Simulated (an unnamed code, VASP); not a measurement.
# Bi2Se3: VASP beside the unnamed code

INCAR

```
SYSTEM = Bi2Se3
PREC     = Accurate       ! precision mode
ENCUT    = 520            ! plane-wave cutoff, eV
EDIFF    = 1E-7           ! SCF threshold, eV
ISMEAR   = 0              ! smearing method
SIGMA    = 0.02           ! smearing width, eV
LREAL    = .FALSE.        ! projectors in reciprocal space
LASPH    = .TRUE.         ! aspherical terms in the spheres
NELM     = 80             ! most SCF steps
ALGO     = Normal         ! electronic algorithm
ISIF     = 2              ! what is computed and relaxed
LWAVE    = .FALSE.        ! write WAVECAR
LCHARG   = .FALSE.        ! write CHGCAR
GGA      = PE             ! functional
NBANDS   = 32             ! bands
```

The input KPOINTS:

```
Automatic mesh
0
G
  6 6 6
  0 0 0
```

File POSCAR:

```
Bi2Se3
1.0
    2.0945825474      1.2540272984     10.3104004544
   -2.0945825474      1.2540272984     10.3104004544
    0.0000000000     -2.3702432833     10.2945354188
Bi Se
2 3
Direct
    0.3942104677      0.3942104677      0.4005703792
    0.6057895323      0.6057895323      0.5994296208
    0.0000000000      0.0000000000      0.0000000000
    0.2234552816      0.2234552816      0.2120678810
    0.7765447184      0.7765447184      0.7879321190
```

Input for the unnamed code:

```yaml
crystal:
  lattice:
    - [2.0945825474, 1.2540272984, 10.3104004544]
    - [-2.0945825474, 1.2540272984, 10.3104004544]
    - [0.0, -2.3702432833, 10.2945354188]
  atoms:
    - { symbol: Bi, position: [0.3942104677, 0.3942104677, 0.4005703792] }
    - { symbol: Bi, position: [0.6057895323, 0.6057895323, 0.5994296208] }
    - { symbol: Se, position: [0.0, 0.0, 0.0] }
    - { symbol: Se, position: [0.2234552816, 0.2234552816, 0.212067881] }
    - { symbol: Se, position: [0.7765447184, 0.7765447184, 0.787932119] }
basis:
  ecutwfc: 420
kpoints:
  mp_grid: { grid: [6, 6, 6] }
  band_path: { path: [VBM, CBM], npoints: 2 }
hamiltonian:
  xc: pbe
scf:
  occupations: { method: gaussian, width: 0.02 }
output:
  forces: true
  stress: true
  eigenvalues: true
checkpoint:
  read: start.run
  write: ck
  compress: false
  write_wavefunctions: false
  write_every: 100000
```

Alike in both runs: task single point; functional PBE; k mesh 6 × 6 × 6; occupations gaussian, width 0.02 eV; no spin polarisation.

|  | VASP | unnamed code |
| --- | --- | --- |
| version | VASP 6.6.1 | unnamed code |
| potentials or method | VASP PAW PBE potentials, release 64 (Bi_d, Se) | scalar-relativistic, plane waves, PAW |
| plane-wave cutoff (eV) | 520 | 420 |
| valence electrons in the cell | 48 | 78 |

|  | VASP | unnamed code | unnamed code less VASP |
| --- | --- | --- | --- |
| gap on the k mesh at the Fermi level (eV) | 0.64 | 0.64 | 0.000 |
| least direct gap on the mesh (eV) | 0.64 | 0.64 | 0.000 |
| pressure (GPa) | 0.1 | 0.1 | -0.01 |
| rms of the force components (eV/Å) | 0.005 | 0.001 | -0.0036 |

Atom by atom the forces differ by 0.005 eV/Å (rms over components). VASP's potentials hold 48 valence electrons a cell and the unnamed code's 78, so a difference there can come from the potentials and not from the codes.

Neither program's run includes spin-orbit coupling.

How long it took:

|  | VASP | unnamed code |
| --- | --- | --- |
| wall time | not given | 119 s |
| run on | 1 core | 1 thread |
| processor | AMD EPYC 9R45 (Zen 5) | Arm Neoverse V2 |
| launch command | `mpirun -np 1 vasp_std > vasp.out` | `dft run input.yaml --threads 1 --pin off --max-ram 2560MiB --backend cpu --events-out ev --progress --plain --runs-dir out` |

Each run was timed once on a shared host, so it is rough. A time includes anything else that the run computed. The unnamed code was a development build. These times show the scale of the cost.
